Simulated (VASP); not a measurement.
**Sn: single point with PBEsol**

Sn:

```
CELL_PARAMETERS angstrom
-2.46445 2.46445 1.32939
2.46445 -2.46445 1.32939
2.46445 2.46445 -1.32939
ATOMIC_POSITIONS crystal
Sn 0.62500 0.87500 0.75000
Sn 0.37500 0.12500 0.25000
```

```
Program                : VASP 6.6.1
Task                   : single point
Functional             : PBEsol
Potentials or basis    : VASP PAW PBE potentials, release 64 (Sn_d)
Cutoff                 : 520 eV
k mesh                 : 16 × 16 × 16
Occupations            : fermi-dirac, width 0.1 eV
Spin                   : no spin polarisation
Dipole correction      : no
Further INCAR settings : ALGO = Normal; EDIFF = 1e-07; NBANDS = 21
```

| Property | Result |
| --- | --- |
| Pressure | 98.2 GPa |
| Band gap on the k mesh | zero (bands 14 and 15 overlap by 7.63 eV) |

Levels at points of the mesh, in eV from the Fermi level:
```csv
k point,band 11,band 12,band 13,band 14,band 15,band 16,band 17,band 18
"(0.00, 0.00, 0.00)",-16.47,-4.06,-4.06,-2.01,1.86,8.37,8.37,11.24
"(0.50, 0.00, 0.00)",-8.55,-8.48,-3.41,-2.49,-1.48,1.45,3.84,7.27
"(0.50, 0.50, 0.00)",-12.95,-12.95,0.29,0.29,2.28,2.28,7.96,7.96
"(0.50, 0.50, 0.50)",-9.46,-9.46,-8.86,-8.86,7.03,7.03,13.81,13.81
```

Wall time 4.9 min on 1 thread of Oxide Virtual Turin-like Processor, on a shared host, peak memory 0.27 GiB.

Caveat: the cell stands under pressure; the PAW data sets were made with another functional, which shifts forces and pressure a little; spin-orbit coupling is left out, which moves the levels of the heavy elements.
